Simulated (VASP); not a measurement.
# LaAsRuO (P4/nmm) in VASP: single point with PBE

Aim: the single point of LaAsRuO with PBE.

Everything below comes from runs of VASP 6.6.1. Logs are shortened: lines on timing, memory, paths and dates and some standing lists are left out, and cuts for length are marked.

### Step 1. The cell of the first run

The structure is tetragonal, space group P4/nmm (No. 129). The conventional cell has a = 4.141 Å, b = 4.141 Å, c = 8.588 Å, α = 90.00°, β = 90.00°, γ = 90.00°. La (site symmetry 4mm) has 4 O at 2.39 Å within 3.2 Å. Within 3.2 Å of As (site symmetry 4mm) lie 4 Ru at 2.44 Å. Ru (site symmetry -4m2) has 4 As at 2.44 Å and 4 Ru at 2.93 Å within 3.2 Å. Within 3.2 Å of O (site symmetry -4m2) lie 4 La at 2.39 Å and 4 O at 2.93 Å.

### Step 2. Single point, PBE

The input, INCAR:

```
SYSTEM = LaAsRuO
PREC     = Accurate       ! precision mode
ENCUT    = 520            ! plane-wave cutoff, eV
EDIFF    = 1E-7           ! SCF threshold, eV
ISMEAR   = 0              ! smearing method
SIGMA    = 0.1            ! smearing width, eV
LREAL    = .False.        ! projectors in reciprocal space
LASPH    = .True.         ! aspherical terms in the spheres
NELM     = 60             ! most SCF steps
ALGO     = Normal         ! electronic algorithm
ISIF     = 2              ! what is computed and relaxed
LWAVE    = .False.        ! write WAVECAR
LCHARG   = .False.        ! write CHGCAR
GGA      = PE             ! functional
NBANDS   = 46             ! bands
```

The input, KPOINTS:

```
Automatic mesh
0
Gamma
  8 8 4
  0 0 0
```

The input, POSCAR:

```
LaAsRuO
1.0
    4.1414199425      0.0000000000      0.0000000000
    0.0000000000      4.1414199425      0.0000000000
    0.0000000000      0.0000000000      8.5881253615
La As Ru O
2 2 2 2
Direct
    0.5000000000      0.0000000000      0.1394829490
    0.0000000000      0.5000000000      0.8605170510
    0.5000000000      0.0000000000      0.6508561182
    0.0000000000      0.5000000000      0.3491438818
    0.0000000000      0.0000000000      0.5000000000
    0.5000000000      0.5000000000      0.5000000000
    0.0000000000      0.0000000000      0.0000000000
    0.5000000000      0.5000000000      0.0000000000
```

Potentials or basis: VASP PAW PBE potentials, release 64 (La, As, Ru_pv, O).

Started as:

```
$ cat potpaw_PBE.64/La/POTCAR potpaw_PBE.64/As/POTCAR potpaw_PBE.64/Ru_pv/POTCAR potpaw_PBE.64/O/POTCAR > POTCAR
$ mpirun -np 1 vasp_std > vasp.out
```

OUTCAR:

```text
SYSTEM = LaAsRuO
   PREC = Accurate
   ENCUT = 520
   EDIFF = 1E-7
   ISMEAR = 0
   LREAL = .False.
   LASPH = .True.
   NELM = 60
   ISIF = 2
   GGA = PE

 ion  position               nearest neighbor table
   1  0.500  0.000  0.139-   7 2.39   8 2.39   8 2.39   7 2.39
   2  0.000  0.500  0.861-   7 2.39   8 2.39   7 2.39   8 2.39
   3  0.500  0.000  0.651-   5 2.44   6 2.44   6 2.44   5 2.44
   4  0.000  0.500  0.349-   5 2.44   6 2.44   5 2.44   6 2.44
   5  0.000  0.000  0.500-   3 2.44   4 2.44   4 2.44   3 2.44   6 2.93   6 2.93   6 2.93   6 2.93

   6  0.500  0.500  0.500-   3 2.44   4 2.44   3 2.44   4 2.44   5 2.93   5 2.93   5 2.93   5 2.93

   7  0.000  0.000  0.000-   1 2.39   2 2.39   2 2.39   1 2.39
   8  0.500  0.500  0.000-   1 2.39   2 2.39   1 2.39   2 2.39

  LATTYP: Found a simple tetragonal cell.
 ALAT       =     4.1414199425
 C/A-ratio  =     2.0737151703

  Lattice vectors:

 A1 = (   4.1414199425,   0.0000000000,   0.0000000000)
 A2 = (   0.0000000000,   4.1414199425,   0.0000000000)
 A3 = (   0.0000000000,   0.0000000000,   8.5881253615)

Analysis of symmetry for initial positions (statically):
=====================================================================
 Subroutine PRICEL returns:
 Original cell was already a primitive cell.

 Routine SETGRP: Setting up the symmetry group for a
 simple tetragonal supercell.

 Subroutine GETGRP returns: Found 16 space group operations
 (whereof  8 operations were pure point group operations)
 out of a pool of 16 trial point group operations.

The static configuration has the point symmetry D_2d.
 The point group associated with its full space group is D_4h.

Analysis of symmetry for dynamics (positions and initial velocities):
=====================================================================
 Subroutine PRICEL returns:
 Original cell was already a primitive cell.

 Routine SETGRP: Setting up the symmetry group for a
 simple tetragonal supercell.

 Subroutine GETGRP returns: Found 16 space group operations
 (whereof  8 operations were pure point group operations)
 out of a pool of 16 trial point group operations.

The dynamic configuration has the point symmetry D_2d.
 The point group associated with its full space group is D_4h.

 Subroutine INISYM returns: Found 16 space group operations
 (whereof  8 operations are pure point group operations),
 and found     1 'primitive' translations

----------------------------------------------------------------------------------------

[... 106 lines left out ...]
   EDIFFG = 0.1E-05   stopping-criterion for IOM
   NSW    =      0    number of steps for IOM
   IBRION =     -1    ionic relax: 0-MD 1-quasi-New 2-CG
   NFREE  =      0    steps in history (QN), initial steepest desc. (CG)
   ISIF   =      2    stress and relaxation
   ISYM   =      2    0-nonsym 1-usesym 2-fastsym
   POTIM  = 0.5000    time-step for ionic-motion
   TEBEG  =    0.0;   TEEND  =   0.0 temperature during run
   PSTRESS=    0.0 pullay stress
   NELECT =      72.0000    total number of electrons
   NUPDOWN=      -1.0000    fix difference up-down
   EMIN   =  10.00;   EMAX   =-10.00  energy-range for DOS
   EFERMI =   0.00;   METHOD = LEGACY
   ISMEAR =     0;   SIGMA  =   0.10  broadening in eV -4-tet -1-fermi 0-gaus
   EFERMI_NEDOS =   21; number of points for ismear=-14 and -15
   IALGO  =     38    algorithm
   IMIX   =      4    mixing-type and parameters
     AMIX     =   0.40;   BMIX     =  1.00
     AMIX_MAG =   1.60;   BMIX_MAG =  1.00
  volume/ion in A,a.u.               =      18.41       124.25
  Fermi-wavevector in a.u.,A,eV,Ry     =   1.289595  2.436981 22.627242  1.663055
  Thomas-Fermi vector in A             =   2.421478
   LORBIT       =      0    0 simple, 1 ext, 2 COOP (PROOUT), +10 PAW based schemes
   GGA     = PE    functional components
   LHFCALC =     F    Hartree Fock is set to
   AEXX    =    0.0000 exact exchange contribution
   IVDW    =     0    specifies the selected vdW correction
   LEPSILON=     F    determine dielectric tensor
   LRPA    =     F    only Hartree local field effects (RPA)
 non-spin polarized calculation
 Gauss-broadening in eV      SIGMA  =   0.10
  energy-cutoff  :      520.00
  volume of cell :      147.30
 maximum number of plane-waves:      4000
 NGX is ok and might be reduce to    32
   NGX = 15   NGY = 15   NGZ = 31

 number of electron      72.0000006 magnetization

 Free energy of the ion-electron system (eV)
  ---------------------------------------------------
  ext. energy  EPLUGINS =         0.00000000
  ---------------------------------------------------
  free energy    TOTEN  =       -62.83310948 eV

  energy without entropy =      -62.82162520  energy(sigma->0) =      -62.82736734

 E-fermi :   8.0311     XC(G=0): -10.9059

 val. band max:        8.0118051205   @ k =   0.5000   0.3750   0.0000
 cond. band min:       8.1157421232   @ k =   0.3750   0.3750   0.5000
 fundamental gap:      0.1039370026
 Fermi energy:         8.0310722186

 k-point     1 :       0.0000    0.0000    0.0000
  band No.  band energies     occupation
      1     -34.2972      2.00000
      2     -34.2972      2.00000
      3     -34.0749      2.00000
      4     -34.0749      2.00000
      5     -34.0091      2.00000
      6     -33.9506      2.00000
[... 1165 lines left out ...]
     45      10.9433      0.00000
     46      10.9788      0.00000

 [... further k-points ...]
[... 5 lines left out ...]
  --------------------------------------------------------------------------------------
  -------------------------------------------------------------------------------------
  Total       -0.0234208     -0.0234208     -0.0404407      0.0000000      0.0000000      0.0000000
  in kB       -0.2547502     -0.2547502     -0.4398776      0.0000000      0.0000000      0.0000000
  external PRESSURE =      -0.3164593 kB  Pullay stress =       0.0000000 kB

 VOLUME and BASIS-vectors are now :
 -----------------------------------------------------------------------------
  energy-cutoff  :      520.00
  volume of cell :      147.30
      direct lattice vectors                 reciprocal lattice vectors
     4.141419942  0.000000000  0.000000000     0.241463076  0.000000000  0.000000000
     0.000000000  4.141419942  0.000000000     0.000000000  0.241463076  0.000000000
     0.000000000  0.000000000  8.588125361     0.000000000  0.000000000  0.116439847

 POSITION                                       TOTAL-FORCE (eV/Angst)
 -----------------------------------------------------------------------------------
      2.07071      0.00000      1.19790         0.000000      0.000000     -0.014112
      0.00000      2.07071      7.39023        -0.000000     -0.000000      0.014112
      2.07071      0.00000      5.58963        -0.000000      0.000000      0.032043
      0.00000      2.07071      2.99849        -0.000000     -0.000000     -0.032043
      0.00000      0.00000      4.29406        -0.000000      0.000000      0.000000
      2.07071      2.07071      4.29406        -0.000000     -0.000000      0.000000
      0.00000      0.00000      0.00000        -0.000000     -0.000000      0.000000
      2.07071      2.07071      0.00000        -0.000000      0.000000      0.000000
 -----------------------------------------------------------------------------------
    total drift:                                0.000000      0.000000     -0.000000

  FREE ENERGIE OF THE ION-ELECTRON SYSTEM (eV)
  ---------------------------------------------------
  free  energy   TOTEN  =       -62.8331094805 eV

  energy  without entropy=      -62.8216251974  energy(sigma->0) =      -62.82736734
```

OSZICAR:

```text
N       E                     dE             d eps       ncg     rms          rms(c)
DAV:   1     0.940287301880E+03    0.94029E+03   -0.30902E+04  4508   0.226E+03
DAV:   2     0.141659391179E+03   -0.79863E+03   -0.75856E+03  4584   0.483E+02
DAV:   3    -0.372715859519E+02   -0.17893E+03   -0.17241E+03  6178   0.223E+02
DAV:   4    -0.656567261558E+02   -0.28385E+02   -0.26896E+02  7472   0.716E+01
DAV:   5    -0.689600791335E+02   -0.33034E+01   -0.31767E+01  7712   0.233E+01    0.215E+01
DAV:   6    -0.637380342768E+02    0.52220E+01   -0.70732E+01  6488   0.365E+01    0.101E+01
DAV:   7    -0.628883030008E+02    0.84973E+00   -0.17845E+01  7314   0.256E+01    0.739E+00
DAV:   8    -0.628545551375E+02    0.33748E-01   -0.25400E+00  6816   0.929E+00    0.304E+00
DAV:   9    -0.628273819762E+02    0.27173E-01   -0.28935E-01  7448   0.321E+00    0.679E-01
DAV:  10    -0.628321585348E+02   -0.47766E-02   -0.50436E-02  7152   0.111E+00    0.278E-01
DAV:  11    -0.628329458974E+02   -0.78736E-03   -0.10194E-02  7504   0.552E-01    0.909E-02
DAV:  12    -0.628331176734E+02   -0.17178E-03   -0.16992E-03  6352   0.217E-01    0.603E-02
DAV:  13    -0.628331122881E+02    0.53853E-05   -0.69938E-04  7224   0.128E-01    0.221E-02
DAV:  14    -0.628331077240E+02    0.45641E-05   -0.83350E-05  6648   0.591E-02    0.816E-03
DAV:  15    -0.628331095313E+02   -0.18072E-05   -0.22715E-05  7056   0.225E-02    0.392E-03
DAV:  16    -0.628331094301E+02    0.10118E-06   -0.31765E-06  6976   0.111E-02    0.139E-03
DAV:  17    -0.628331095584E+02   -0.12835E-06   -0.10987E-06  6008   0.486E-03    0.176E-03
DAV:  18    -0.628331094805E+02    0.77971E-07   -0.34335E-07  4560   0.346E-03
   1 F= -.62833109E+02 E0= -.62827367E+02  d E =-.114843E-01
```

stdout:

```text
POSCAR found type information on POSCAR LaAsRuO
 POSCAR found :  4 types and       8 ions
 scaLAPACK will be used
 LDA part: xc-table for (Slater+PW92), standard interpolation
 POSCAR, INCAR and KPOINTS ok, starting setup
 FFT: planning ... GRIDC
 FFT: planning ... GRID_SOFT
 FFT: planning ... GRID
 WAVECAR not read
 entering main loop
```

Wall time 3.2 min (1 thread of Intel Xeon 6975P-C (Granite Rapids), shared host); peak memory 0.45 GiB.

Results:

```yaml
Free_energy: -62.8331 eV
Pressure: 0.0 GPa
Largest_force: 0.032 eV/Å
Band_gap_on_the_k_mesh: zero (band 36 reaches 8.39 eV, above the bottom of band 37 at 7.67 eV)
```

Forces in eV/Å, atoms in the order of the input:
```
La   0.000  0.000 -0.014
La   0.000  0.000  0.014
As   0.000  0.000  0.032
As   0.000  0.000 -0.032
Ru   0.000  0.000  0.000
Ru   0.000  0.000  0.000
O    0.000  0.000  0.000
O    0.000  0.000  0.000
```

Levels at points of the mesh, in eV from the Fermi level:
```tsv
k point	band 34	band 35	band 36	band 37	band 38	band 39
(0.00, 0.00, 0.00)	0.11	0.35	0.35	1.30	1.46	2.29
(0.50, 0.00, 0.00)	-1.53	-0.82	-0.82	1.50	1.50	1.71
(0.50, 0.50, 0.00)	-1.92	-0.66	-0.66	-0.37	-0.37	1.68
(0.00, 0.00, 0.50)	0.11	0.36	0.36	0.98	1.46	1.79
(0.50, 0.00, 0.50)	-1.50	-0.90	-0.90	1.68	1.68	1.85
(0.50, 0.50, 0.50)	-1.84	-0.67	-0.67	-0.37	-0.37	1.68
```

Caveat: spin-orbit coupling is left out, which moves the levels of the heavy elements.
